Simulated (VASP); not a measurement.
# AlSn (Fd-3m) in VASP: single point with PBE

Aim: the single point of AlSn with PBE.

Everything below comes from runs of VASP 6.6.1. Logs are shortened: lines on timing, memory, paths and dates and some standing lists are left out, and cuts for length are marked.

## Step 1: The cell of the first run

It takes space group Fd-3m (No. 227, cubic). Conventional cell: a = 7.178 Å, b = 7.178 Å, c = 7.178 Å, α = 90.00°, β = 90.00°, γ = 90.00°. Within 4.1 Å of Al (site symmetry -43m) lie 4 Al at 3.11 Å and 10 Sn at 3.11 to 3.59 Å. Within 4.1 Å of Sn (site symmetry -43m) lie 10 Al at 3.11 to 3.59 Å and 4 Sn at 3.11 Å.

## Step 2: Single point, PBE

The input, INCAR:

```
SYSTEM = AlSn
PREC = Accurate
ENCUT = 500
EDIFF = 1E-6
ISMEAR = 0
SIGMA = 0.1
LREAL = .False.
LASPH = .True.
NELM = 120
ALGO = Normal
ISIF = 2
LWAVE = .False.
LCHARG = .False.
GGA = PE
NBANDS = 25
GGA_COMPAT = .False.
```

The input, KPOINTS:

```
regular mesh
0
Gamma
  12 12 12
  0 0 0
```

The input, POSCAR:

```
AlSn
1.0
    0.0000000000      3.5890097574      3.5890097574
    3.5890097574      0.0000000000      3.5890097574
    3.5890097574      3.5890097574      0.0000000000
Al Sn
2 2
Direct
    0.5000000000      0.5000000000      0.5000000000
    0.7500000000      0.7500000000      0.7500000000
    0.2500000000      0.2500000000      0.2500000000
    0.0000000000      0.0000000000      0.0000000000
```

Potentials or basis: VASP PAW PBE potentials, release 64 (Al, Sn_d).

Launch:

```bash
> cat potpaw_PBE.64/Al/POTCAR potpaw_PBE.64/Sn_d/POTCAR > POTCAR
> mpirun -np 1 vasp_std > vasp.out
```

OUTCAR:

```text
SYSTEM = AlSn
   PREC = Accurate
   ENCUT = 500
   EDIFF = 1E-6
   ISMEAR = 0
   LREAL = .False.
   LASPH = .True.
   NELM = 120
   ISIF = 2
   GGA = PE

 ion  position               nearest neighbor table
   1  0.500  0.500  0.500-   2 3.11   3 3.11   3 3.11   3 3.11   3 3.11   2 3.11   2 3.11   2 3.11

   2  0.750  0.750  0.750-   1 3.11   4 3.11   1 3.11   1 3.11   1 3.11   4 3.11   4 3.11   4 3.11

   3  0.250  0.250  0.250-   1 3.11   4 3.11   4 3.11   4 3.11   4 3.11   1 3.11   1 3.11   1 3.11

   4  0.000  0.000  0.000-   2 3.11   3 3.11   2 3.11   2 3.11   2 3.11   3 3.11   3 3.11   3 3.11

  LATTYP: Found a face centered cubic cell.
 ALAT       =     7.1780195148

  Lattice vectors:

 A1 = (   0.0000000000,   3.5890097574,   3.5890097574)
 A2 = (   3.5890097574,   0.0000000000,   3.5890097574)
 A3 = (   3.5890097574,   3.5890097574,   0.0000000000)

Analysis of symmetry for initial positions (statically):
=====================================================================
 Subroutine PRICEL returns:
 Original cell was already a primitive cell.

 Routine SETGRP: Setting up the symmetry group for a
 face centered cubic supercell.

 Subroutine GETGRP returns: Found 48 space group operations
 (whereof 24 operations were pure point group operations)
 out of a pool of 48 trial point group operations.

The static configuration has the point symmetry T_d .
 The point group associated with its full space group is O_h .

Analysis of symmetry for dynamics (positions and initial velocities):
=====================================================================
 Subroutine PRICEL returns:
 Original cell was already a primitive cell.

 Routine SETGRP: Setting up the symmetry group for a
 face centered cubic supercell.

 Subroutine GETGRP returns: Found 48 space group operations
 (whereof 24 operations were pure point group operations)
 out of a pool of 48 trial point group operations.

The dynamic configuration has the point symmetry T_d .
 The point group associated with its full space group is O_h .

 Subroutine INISYM returns: Found 48 space group operations
 (whereof 24 operations are pure point group operations),
 and found     1 'primitive' translations

----------------------------------------------------------------------------------------

                                     Primitive cell

  volume of cell :      92.4600

  direct lattice vectors                    reciprocal lattice vectors
     0.000000000  3.589009757  3.589009757    -0.139314194  0.139314194  0.139314194
     3.589009757  0.000000000  3.589009757     0.139314194 -0.139314194  0.139314194
     3.589009757  3.589009757  0.000000000     0.139314194  0.139314194 -0.139314194

  length of vectors
     5.075626274  5.075626274  5.075626274     0.241299261  0.241299261  0.241299261

  position of ions in fractional coordinates (direct lattice)
     0.500000000  0.500000000  0.500000000
     0.750000000  0.750000000  0.750000000
     0.250000000  0.250000000  0.250000000
     0.000000000  0.000000000  0.000000000

  ion indices of the primitive-cell ions
   primitive index   ion index
                 1           1
                 2           2
                 3           3
                 4           4

----------------------------------------------------------------------------------------

 KPOINTS: regular mesh

Automatic generation of k-mesh.
 Grid dimensions read from file:
 generate k-points for:   12   12   12

 Generating k-lattice:

  Cartesian coordinates                     Fractional coordinates (reciprocal lattice)
    -0.011609516  0.011609516  0.011609516     0.083333333  0.000000000  0.000000000
     0.011609516 -0.011609516  0.011609516     0.000000000  0.083333333  0.000000000
     0.011609516  0.011609516 -0.011609516     0.000000000  0.000000000  0.083333333

  Length of vectors
     0.020108272  0.020108272  0.020108272

  Shift w.r.t. Gamma in fractional coordinates (k-lattice)
     0.000000000  0.000000000  0.000000000

 Subroutine IBZKPT returns following result:
 ===========================================

 Found     72 irreducible k-points:

 Following reciprocal coordinates:
            Coordinates               Weight
  0.000000  0.000000  0.000000      1.000000
  0.083333  0.000000  0.000000      8.000000
  0.166667  0.000000  0.000000      8.000000
  0.250000  0.000000  0.000000      8.000000
  0.333333  0.000000  0.000000      8.000000
  0.416667  0.000000  0.000000      8.000000
[... 16 lines left out ...]
  0.500000  0.166667  0.000000     24.000000
 -0.416667  0.166667  0.000000     24.000000
 [... further k-points ...]
   k-points           NKPTS =     72   k-points in BZ     NKDIM =     72   number of bands    NBANDS=     25
   number of dos      NEDOS =    301   number of ions     NIONS =      4
   total plane-waves  NPLWV =  64000
   dimension x,y,z NGX =    40 NGY =   40 NGZ =   40
   dimension x,y,z NGXF=    80 NGYF=   80 NGZF=   80
   ions per type =               2   2
   NGX,Y,Z   is equivalent  to a cutoff of  13.10, 13.10, 13.10 a.u.
   NGXF,Y,Z  is equivalent  to a cutoff of  26.20, 26.20, 26.20 a.u.
 SYSTEM =  AlSn
   PREC   = accura    normal or accurate (medium, high low for compatibility)
   ISTART =      0    job   : 0-new  1-cont  2-samecut
   ICHARG =      2    charge: 1-file 2-atom 10-const
   ISPIN  =      1    spin polarized calculation?
   LNONCOLLINEAR =      F non collinear calculations
   LSORBIT =      F    spin-orbit coupling
   LASPH  =      T    aspherical Exc in radial PAW
   ENCUT  =  500.0 eV  36.75 Ry    6.06 a.u.   9.25  9.25  9.25*2*pi/ulx,y,z
   NELM   =    120;   NELMIN=  2; NELMDL= -5     # of ELM steps
   EDIFF  = 0.1E-05   stopping-criterion for ELM
   LREAL  =      F    real-space projection
   EDIFFG = 0.1E-04   stopping-criterion for IOM
   NSW    =      0    number of steps for IOM
   IBRION =     -1    ionic relax: 0-MD 1-quasi-New 2-CG
   NFREE  =      0    steps in history (QN), initial steepest desc. (CG)
   ISIF   =      2    stress and relaxation
   ISYM   =      2    0-nonsym 1-usesym 2-fastsym
   POTIM  = 0.5000    time-step for ionic-motion
   TEBEG  =    0.0;   TEEND  =   0.0 temperature during run
   PSTRESS=    0.0 pullay stress
   NELECT =      34.0000    total number of electrons
   NUPDOWN=      -1.0000    fix difference up-down
   EMIN   =  10.00;   EMAX   =-10.00  energy-range for DOS
   EFERMI =   0.00;   METHOD = LEGACY
   ISMEAR =     0;   SIGMA  =   0.10  broadening in eV -4-tet -1-fermi 0-gaus
   EFERMI_NEDOS =   21; number of points for ismear=-14 and -15
   IALGO  =     38    algorithm
   IMIX   =      4    mixing-type and parameters
     AMIX     =   0.40;   BMIX     =  1.00
     AMIX_MAG =   1.60;   BMIX_MAG =  1.00
  volume/ion in A,a.u.               =      23.12       155.99
  Fermi-wavevector in a.u.,A,eV,Ry     =   1.172870  2.216403 18.716497  1.375624
  Thomas-Fermi vector in A             =   2.309292
   LORBIT       =      0    0 simple, 1 ext, 2 COOP (PROOUT), +10 PAW based schemes
   GGA     = PE    functional components
   LHFCALC =     F    Hartree Fock is set to
   AEXX    =    0.0000 exact exchange contribution
   IVDW    =     0    specifies the selected vdW correction
   LEPSILON=     F    determine dielectric tensor
   LRPA    =     F    only Hartree local field effects (RPA)
 non-spin polarized calculation
 Gauss-broadening in eV      SIGMA  =   0.10
  energy-cutoff  :      500.00
  volume of cell :       92.46
 maximum number of plane-waves:      2397
 NGX is ok and might be reduce to    40

 number of electron      34.0000009 magnetization

 Free energy of the ion-electron system (eV)
  ---------------------------------------------------
  ext. energy  EPLUGINS =         0.00000000
  ---------------------------------------------------
  free energy    TOTEN  =       -14.27375124 eV

  energy without entropy =      -14.26614530  energy(sigma->0) =      -14.26994827

 E-fermi :   7.5726     XC(G=0): -10.1007

 val. band max:        7.5281535504   @ k =  -0.3333   0.3333   0.0000
 cond. band min:       7.5986173042   @ k =   0.1667   0.1667   0.0000
 fundamental gap:      0.0704637538
 Fermi energy:         7.5725721450

 k-point     1 :       0.0000    0.0000    0.0000
  band No.  band energies     occupation
      1     -14.0273      2.00000
      2     -14.0273      2.00000
      3     -14.0273      2.00000
      4     -13.9918      2.00000
      5     -13.9918      2.00000
      6     -13.8658      2.00000
[... 17 lines left out ...]
     24      11.1044      0.00000
     25      11.1044      0.00000

 k-point     2 :       0.0833    0.0000    0.0000
  band No.  band energies     occupation
      1     -14.0294      2.00000
      2     -14.0294      2.00000
      3     -14.0265      2.00000
      4     -13.9889      2.00000
      5     -13.9889      2.00000
      6     -13.8696      2.00000
[... 17 lines left out ...]
     24      11.4290      0.00000
     25      11.4290      0.00000

 k-point     3 :       0.1667    0.0000    0.0000
  band No.  band energies     occupation
      1     -14.0338      2.00000
      2     -14.0338      2.00000
      3     -14.0243      2.00000
      4     -13.9823      2.00000
      5     -13.9823      2.00000
      6     -13.8757      2.00000
[... 17 lines left out ...]
     24      12.2294      0.00000
     25      12.2294      0.00000

 k-point     4 :       0.2500    0.0000    0.0000
  band No.  band energies     occupation
      1     -14.0381      2.00000
      2     -14.0381      2.00000
      3     -14.0213      2.00000
      4     -13.9755      2.00000
      5     -13.9755      2.00000
      6     -13.8809      2.00000
[... 17 lines left out ...]
     24      13.2921      0.00000
     25      13.2921      0.00000
[... 477 lines left out ...]
 k-point    22 :       0.4167    0.1667    0.0000
  band No.  band energies     occupation
      1     -14.0507      2.00000
      2     -14.0437      2.00000
      3     -14.0090      2.00000
      4     -13.9640      2.00000
      5     -13.9531      2.00000
      6     -13.9134      2.00000
[... 17 lines left out ...]
     24      12.6449      0.00000
     25      13.4036      0.00000

 k-point    23 :       0.5000    0.1667    0.0000
  band No.  band energies     occupation
      1     -14.0537      2.00000
      2     -14.0458      2.00000
      3     -14.0023      2.00000
      4     -13.9587      2.00000
      5     -13.9547      2.00000
      6     -13.9095      2.00000
[... 17 lines left out ...]
     24      13.9544      0.00000
     25      14.3722      0.00000

 k-point    24 :      -0.4167    0.1667    0.0000
  band No.  band energies     occupation
      1     -14.0542      2.00000
      2     -14.0468      2.00000
      3     -13.9993      2.00000
      4     -13.9597      2.00000
      5     -13.9551      2.00000
      6     -13.9017      2.00000
[... 17 lines left out ...]
     24      13.3609      0.00000
     25      13.8008      0.00000

 [... further k-points ...]

------------------------ aborting loop because EDIFF is reached ----------------------------------------

  FORCE on cell =-STRESS in cart. coord.  units (eV):
  Direction    XX          YY          ZZ          XY          YZ          ZX
  --------------------------------------------------------------------------------------
  -------------------------------------------------------------------------------------
  Total       -0.0280719     -0.0280719     -0.0280719     -0.0000000     -0.0000000      0.0000000
  in kB       -0.4864396     -0.4864396     -0.4864396     -0.0000000     -0.0000000      0.0000000
  external PRESSURE =      -0.4864396 kB  Pullay stress =       0.0000000 kB

 VOLUME and BASIS-vectors are now :
 -----------------------------------------------------------------------------
  energy-cutoff  :      500.00
  volume of cell :       92.46
      direct lattice vectors                 reciprocal lattice vectors
     0.000000000  3.589009757  3.589009757    -0.139314194  0.139314194  0.139314194
     3.589009757  0.000000000  3.589009757     0.139314194 -0.139314194  0.139314194
     3.589009757  3.589009757  0.000000000     0.139314194  0.139314194 -0.139314194

 POSITION                                       TOTAL-FORCE (eV/Angst)
 -----------------------------------------------------------------------------------
      3.58901      3.58901      3.58901        -0.000000      0.000000     -0.000000
      5.38351      5.38351      5.38351         0.000000      0.000000      0.000000
      1.79450      1.79450      1.79450         0.000000     -0.000000     -0.000000
      0.00000      0.00000      0.00000        -0.000000     -0.000000      0.000000
 -----------------------------------------------------------------------------------
    total drift:                               -0.000000      0.000000      0.000000

  FREE ENERGIE OF THE ION-ELECTRON SYSTEM (eV)
  ---------------------------------------------------
  free  energy   TOTEN  =       -14.2737512402 eV

  energy  without entropy=      -14.2661452971  energy(sigma->0) =      -14.26994827
```

Run time: 2.9 min. Hardware: 1 thread of Intel Xeon (Emerald Rapids), shared host; peak memory 0.32 GiB.

What came out:

- Free energy: -14.2738 eV
- Pressure: 0.0 GPa
- Band gap on the k mesh: zero (bands 17 and 18 overlap by 4.86 eV)

Levels at points of the mesh, in eV from the Fermi level:
| k point | band 15 | band 16 | band 17 | band 18 | band 19 | band 20 |
| --- | --- | --- | --- | --- | --- | --- |
| (0.00, 0.00, 0.00) | -1.35 | -1.35 | -1.18 | -1.18 | -1.18 | 0.53 |
| (0.50, 0.00, 0.00) | -2.49 | -2.36 | -1.50 | -1.50 | 2.54 | 2.62 |
| (0.50, 0.50, 0.00) | -4.30 | -4.30 | 3.36 | 3.36 | 3.41 | 3.41 |

Caveat: spin-orbit coupling is left out, which moves the levels of the heavy elements.

The gap in the log of VASP goes by the Fermi energy; the results here count the filled bands.